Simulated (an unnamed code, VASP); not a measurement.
**Two plane-wave programs on CdH2**

```
Cd H
1.0
     1.73100    0.99939    5.65341
    -1.73100    0.99939    5.65341
     0.00000   -1.99878    5.65341
Cd H
1 2
Cartesian
  0.0000 0.0000 0.0000
  0.0000 0.0000 4.2401
  0.0000 0.0000 12.7202
```

Change from the starting cell: ordered vacancies on the cation sites of rock salt (R-3m, No. 166).

Alike in both runs: task relaxation of cell and atoms; functional PBE; k mesh 6 × 6 × 6; occupations gaussian, width 0.1 eV; no spin polarisation.

```csv
,VASP,unnamed code
version,VASP 6.6.1,unnamed code
potentials or method,"VASP PAW PBE potentials, release 64 (Cd, H), cutoff 600 eV","scalar-relativistic, plane waves, PAW"
valence electrons in the cell,14,22
```

```tsv
	VASP	unnamed code	unnamed code less VASP
gap on the k mesh at the Fermi level, each at its own relaxed structure (eV)	1.85	1.96	+0.115
relaxed volume (Å³/atom)	13.92	15.63	+1.707
relaxed length of the cell vector where the two differ most in proportion (Å)	5.134	5.688	+0.5538
```

One of these differences is far larger than is usual between the two programs; its cause wasn't traced. VASP's potentials hold 14 valence electrons a cell and the unnamed code's 22, so a difference there can come from the potentials and not from the codes.

Noted on VASP's run: the volume moved by over 15 %.

Run times:

- unnamed code: 9.3 s of wall time on 1 thread of an Intel Xeon at 2.7 GHz, started by `dft run input.yaml --threads 1 --pin off --max-ram 2560MiB --backend cpu --events-out ev --progress --plain --runs-dir out`.

Each time is that of a single run on a host shared with other jobs, which can slow it. The unnamed code's time covers its whole relaxation, of 5 steps. The unnamed code was a development build.
